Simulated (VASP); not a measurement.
Wanted: the native input for a VASP 6.6.1 run.

```
Task                   : single point
Functional             : LDA
Potentials or basis    : VASP PAW LDA potentials, release 64 (P)
Cutoff                 : 500 eV
k mesh                 : 18 × 18 × 18
Occupations            : gaussian, width 0.1 eV
Spin                   : no spin polarisation
Dipole correction      : no
Further INCAR settings : ALGO = Normal; EDIFF = 1e-06; NBANDS = 8
```

The structure of P lies in POSCAR:

```
P
1.0
    2.3220943683      0.0000000000      0.0000000000
    0.0000000000      2.3220943683      0.0000000000
    0.0000000000      0.0000000000      2.3220943683
P
1
Direct
    0.0000000000      0.0000000000      0.0000000000
```

This isn't the form of P at room conditions, which is orthorhombic.

These files were run (other wordings do the same):

INCAR

```
ALGO = Normal ; EDIFF = 1E-6
ENCUT = 500 ; GGA = CA
GGA_COMPAT = F ; ISIF = 2
ISMEAR = 0 ; LASPH = T
LCHARG = F ; LREAL = F
LWAVE = F ; NBANDS = 8
NELM = 120 ; PREC = Accurate
SIGMA = 0.1
```

KPOINTS

```
k-points
0
Gamma
  18 18 18
```

Potentials or basis: VASP PAW LDA potentials, release 64 (P).

The run is started by

```bash
$ cat potpaw_LDA.64/P/POTCAR > POTCAR
$ mpirun -np 1 vasp_std > vasp.out
```

Results of the run:

```json
{"Pressure": "18.5 GPa", "Band gap on the k mesh": "zero (an odd number of electrons rules out a gap without spin polarisation)"}
```

Caveat: the cell stands under pressure; an odd number of electrons without spin polarisation forces a metal; a magnetic or distorted state may lie lower.

It took 16 s on 1 thread of Intel(R) Xeon(R) Processor (Emerald Rapids), on a shared host, peak memory 0.12 GiB.
